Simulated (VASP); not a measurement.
# GeCl2: single point with PBE

GeCl2:

```
Ge Cl
1.0
     5.68494    0.00000    0.00000
     2.61371    5.49107    0.00000
     2.67662    0.45337    6.59673
Ge Cl
2 4
Direct
  0.85624 0.66694 0.55327
  0.09264 0.83321 0.95320
  0.68449 0.86545 0.88715
  0.77239 0.03976 0.37124
  0.41502 0.63771 0.60938
  0.17922 0.45693 0.12577
```

```json
{
  "Program": "VASP 6.6.1",
  "Task": "single point",
  "Functional": "PBE",
  "Potentials or basis": "VASP PAW PBE potentials, release 64 (Ge_d, Cl)",
  "Cutoff": "520 eV",
  "k mesh": "4 × 4 × 4",
  "Occupations": "gaussian, width 0.1 eV",
  "Spin": "no spin polarisation"
}
```

* Pressure: -0.2 GPa
* Largest force: 0.281 eV/Å
* Band gap on the k mesh: 3.30 eV

Forces in eV/Å, atoms in the order of the input:
```
Ge   0.103  0.091 -0.216
Ge   0.133 -0.151  0.143
Cl  -0.116 -0.063 -0.026
Cl  -0.062 -0.273  0.025
Cl  -0.007  0.147  0.095
Cl  -0.051  0.249 -0.022
```

Stress tensor (GPa, compression positive):
```
 0.13 -0.08 -0.01
-0.08 -0.40  0.11
-0.01  0.11 -0.42
```

Levels at points of the mesh, in eV from the valence-band top:
```
           k point  band 25  band 26  band 27  band 28  band 29  band 30  band 31  band 32
(0.00, 0.00, 0.00)    -1.11    -0.97    -0.92    -0.24     3.43     4.84     5.05     5.39
(0.50, 0.00, 0.00)    -1.04    -0.94    -0.16    -0.03     3.41     3.47     4.19     4.49
(0.00, 0.50, 0.00)    -1.11    -0.90    -0.51    -0.38     3.42     4.69     5.00     5.10
(0.50, 0.50, 0.00)    -1.04    -0.94    -0.18    -0.10     3.38     3.49     4.31     4.38
(0.00, 0.00, 0.50)    -1.17    -1.04    -0.63    -0.24     3.83     4.40     4.68     5.10
(0.50, 0.00, 0.50)    -1.09    -0.94    -0.16    -0.12     3.42     3.51     4.31     4.33
(0.00, 0.50, 0.50)    -1.09    -1.03    -0.71    -0.44     4.21     4.65     4.95     5.18
(0.50, 0.50, 0.50)    -1.00    -0.94    -0.13    -0.02     3.43     3.55     4.20     4.49
```

It took 5.7 min on 1 thread of Intel(R) Xeon(R) Platinum 8259CL CPU @ 2.50GHz (Skylake/Cascade Lake), on a shared host, peak memory 0.42 GiB.

A k mesh can miss the band edges.
